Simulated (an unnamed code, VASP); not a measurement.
## Al4VN2 in VASP and in the unnamed code

```
Al V N
1.0
     2.99997    0.00000    0.00000
    -1.49998    2.59805    0.00000
     0.00000    0.00000   12.07765
Al V N
4 1 2
Direct
  0.66667 0.33333 0.38422
  0.33333 0.66667 0.16691
  0.33333 0.66667 0.61578
  0.66667 0.33333 0.83309
  0.00000 0.00000 0.00000
  0.33333 0.66667 0.32313
  0.66667 0.33333 0.67687
```

Alike in both runs: functional PBE; k mesh 12 × 12 × 4; occupations gaussian, width 0.1 eV; no spin polarisation.

The unnamed code relaxed the structure, and its values are those at the end. VASP's run is a single point on that final structure, the one shown.

|  | VASP | unnamed code |
| --- | --- | --- |
| version | VASP 6.6.1 | unnamed code |
| potentials or method | VASP PAW PBE potentials, release 64 (Al, V_sv, N) | scalar-relativistic, plane waves, PAW |
| plane-wave cutoff (eV) | 520 | 420 |
| valence electrons in the cell | 35 | 35 |

The unnamed code gave:

* gap on the k mesh at the Fermi level (eV): none
* pressure (GPa): 0.0
* rms of the force components (eV/Å): 0.002

Which values does VASP return?

gap on the k mesh at the Fermi level (eV): none; pressure (GPa): -0.1; rms of the force components (eV/Å): 0.009.

A gap of «none» marks a metal or a gap that the smearing closes.

Time and hardware:

- unnamed code: 60 s of wall time on 1 thread of an Intel Xeon Platinum 8259CL (Skylake/Cascade Lake), started by `dft run input.yaml --threads 1 --pin off --max-ram 2560MiB --backend cpu --events-out ev --progress --plain --runs-dir out`.

Each time is that of a single run on a host shared with other jobs, which can slow it. The unnamed code's time covers its whole relaxation, of 5 steps. The unnamed code was a development build. These times show the scale of the cost.
